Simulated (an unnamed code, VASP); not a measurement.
# Two plane-wave programs on SnSO

```
Sn O S
1.0
     3.42727    0.00000    0.00000
    -1.71363    2.96810    0.00000
     0.00000    0.00000   29.11079
Sn O S
1 1 1
Direct
  0.00000 0.00000 0.31604
  0.33333 0.66667 0.34767
  0.66667 0.33333 0.26378
```

Alike in both runs: task single point; functional r2SCAN; k mesh 12 × 12 × 1; no spin polarisation.

|  | VASP | unnamed code |
| --- | --- | --- |
| version | VASP 6.6.1 | unnamed code |
| potentials or method | VASP PAW PBE potentials, release 64 (Sn_d, O, S) | plane waves, PAW |
| plane-wave cutoff (eV) | 520 | 500 |
| occupations | gaussian, width 0.01 eV | fixed |
| valence electrons in the cell | 26 | 26 |

The unnamed code gave:

```
gap on the k mesh at the Fermi level (eV) : 1.27
rms of the force components (eV/Å)        : 0.001
```

Question: What did VASP give for the same quantities?

Answer: gap on the k mesh at the Fermi level (eV): 1.25; rms of the force components (eV/Å): 0.041.

VASP's potentials were made for PBE, not for r2SCAN. Atom by atom the forces differ by 0.041 eV/Å (rms over components).

Cost of the runs:

- unnamed code: 7.9 s of wall time on 4 threads of an Arm Neoverse V2, started by `dft run input.yaml --threads 4 --pin off --max-ram 5529MiB --backend cpu --events-out ev --progress --plain --runs-dir out`.

Each run was timed once on a shared host, so it is rough. A time includes anything else that the run computed. The unnamed code was a development build. These times show the scale of the cost.
